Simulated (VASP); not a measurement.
Ta2N: single point with PBE+D3(BJ)

The system is Ta2N, a slab with vacuum.

```xyz
6
Lattice="3.0709 0.0000 0.0000 -1.5354 2.6594 0.0000 0.0000 0.0000 22.2140" Properties=species:S:1:pos:R:3 pbc="T T T"
Ta    0.0000    1.7730    6.8570
Ta    1.5354    0.8865    4.5000
Ta   -1.5354    4.4324   13.0640
Ta    0.0000    3.5459   10.7070
N     0.0000    0.0000    5.6785
N    -1.5354    2.6594   11.8855
```

This cell differs from its parent crystal: layers slid over each other.

```json
{
 "Program": "VASP 6.6.1",
 "Task": "single point",
 "Functional": "PBE",
 "Dispersion": "D3(BJ)",
 "Potentials or basis": "VASP PAW PBE potentials, release 64 (Ta_pv, N)",
 "Cutoff": "520 eV",
 "k mesh": "12 × 12 × 1",
 "Occupations": "gaussian, width 0.1 eV",
 "Spin": "no spin polarisation"
}
```

| Item | Value |
| --- | --- |
| Largest force | 1.518 eV/Å |
| Band gap on the k mesh | zero (bands 27 and 28 overlap by 1.72 eV) |
| Dispersion energy per atom | -0.347 eV |

Forces on the atoms (eV/Å):
```
Ta   0.000  0.000  1.518
Ta   0.000  0.000 -0.204
Ta   0.000  0.000  0.204
Ta   0.000  0.000 -1.518
N    0.000  0.000  0.077
N    0.000  0.000 -0.077
```

Levels at points of the mesh, in eV from the Fermi level:
| k point | band 23 | band 24 | band 25 | band 26 | band 27 | band 28 | band 29 | band 30 | band 31 | band 32 |
| --- | --- | --- | --- | --- | --- | --- | --- | --- | --- | --- |
| (0.00, 0.00, 0.00) | -1.80 | -0.93 | -0.92 | -0.63 | -0.63 | -0.61 | -0.61 | 0.81 | 1.34 | 1.37 |
| (0.50, 0.00, 0.00) | -0.74 | -0.48 | -0.21 | -0.21 | 1.11 | 1.21 | 1.68 | 1.80 | 2.03 | 2.41 |

It took 5.8 min on 1 thread of Intel Xeon 8259CL, on a shared host, peak memory 0.36 GiB.

Caveat: the cell differs from its parent crystal (layers slid over each other); spin-orbit coupling is left out, which moves the levels of the heavy elements.
